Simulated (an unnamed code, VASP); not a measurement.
**Two plane-wave programs on SnO3**

```
Sn O
1.0
     3.98426    0.00000    0.00000
     0.00000    3.98426    0.00000
     0.00000    0.00000    3.98426
Sn O
1 3
Direct
  0.00000 0.00000 0.00000
  0.00000 0.50000 0.50000
  0.50000 0.00000 0.50000
  0.50000 0.50000 0.00000
```

Change from the starting cell: species swapped into the Dy3Al type (Pm-3m, No. 221).

Alike in both runs: task relaxation of cell and atoms; functional PBE; k mesh 4 × 4 × 4; occupations gaussian, width 0.1 eV; no spin polarisation.

```csv
,VASP,unnamed code
version,VASP 6.6.1,unnamed code
potentials or method,"VASP PAW PBE potentials, release 64 (Sn_d, O), cutoff 600 eV","scalar-relativistic, plane waves, PAW"
valence electrons in the cell,32,32
```

```csv
,VASP,unnamed code,unnamed code less VASP
"gap on the k mesh at the Fermi level, each at its own relaxed structure (eV)",none,none,-
relaxed volume (Å³/atom),10.11,10.07,-0.048
relaxed cell length with the largest relative difference (Å),3.433,3.428,-0.0054
```

A gap of «none» marks a metal or a gap that the smearing closes.

The k mesh is coarse, so the values compare programs but aren't converged. Noted on VASP's run: the volume moved by over 15 %.

How long it took:

|  | VASP | unnamed code |
| --- | --- | --- |
| wall time | not given | 9.4 s |
| run on | 1 core | 1 thread |
| processor | Intel Xeon 6975P-C | Intel Xeon Platinum 8375C (Ice Lake) |
| launch command | `mpirun -np 1 vasp_std > vasp.out` | `dft run input.yaml --threads 1 --pin off --max-ram 2560MiB --backend cpu --events-out ev --progress --plain --runs-dir out` |

Each time is that of a single run on a host shared with other jobs, which can slow it. The unnamed code's time covers its whole relaxation, of 9 steps. The unnamed code was a development build.
